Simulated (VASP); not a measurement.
Wanted: the native input for a VASP 6.6.1 run.

```yaml
Task: single point
Functional: PBE
Potentials_or_basis: VASP PAW PBE potentials, release 64 (Ti_sv, Ge_d)
Cutoff: 500 eV
k_mesh: 4 × 4 × 3
Occupations: gaussian, width 0.2 eV
Spin: no spin polarisation
Dipole_correction: no
Further_INCAR_settings: ALGO = Normal; EDIFF = 1e-06; NBANDS = 54
```

The structure of Ti4Ge3 lies in POSCAR:

```
Ti4Ge3
1.0
    4.5432266474      0.0000000000      0.0000000000
   -2.2716133237      3.9345496918      0.0000000000
    0.0000000000      0.0000000000      7.7446823428
Ti Ge
4 3
Direct
    0.3333333333      0.6666666667      0.3334998849
    0.3333333333      0.6666666667      0.6665001151
    0.6666666667      0.3333333333      0.6665001151
    0.6666666667      0.3333333333      0.3334998849
    0.0000000000      0.0000000000      0.5000000000
    0.3333333333      0.6666666667      0.0000000000
    0.6666666667      0.3333333333      0.0000000000
```

The cell was generated, and may not be a known phase.

The input as run:

INCAR

```
SYSTEM = Ti4Ge3
PREC = Accurate ; ENCUT = 500
EDIFF = 1E-6 ; ISMEAR = 0
SIGMA = 0.2 ; LREAL = .FALSE.
LASPH = .TRUE. ; NELM = 120
ALGO = Normal ; ISIF = 2
LWAVE = .FALSE. ; LCHARG = .FALSE.
GGA = PE ; NBANDS = 54
GGA_COMPAT = .FALSE.
```

KPOINTS

```
regular mesh
0
G
  4 4 3
  0 0 0
```

Potentials or basis: VASP PAW PBE potentials, release 64 (Ti_sv, Ge_d).

The run is started by

```console
$ cat potpaw_PBE.64/Ti_sv/POTCAR potpaw_PBE.64/Ge_d/POTCAR > POTCAR
$ mpirun -np 1 vasp_std > vasp.out
```

Results of the run:

The pressure is 0.1 GPa and the band gap on the k mesh is zero (bands 45 and 46 overlap by 0.53 eV).

Caveat: the k points lie up to 0.40 Å⁻¹ apart, too coarse for converged energies and pressures of a metal.

Run time: 110 s on 1 thread of Intel(R) Xeon(R) Processor (Emerald Rapids) (shared host), peak memory 0.26 GiB.
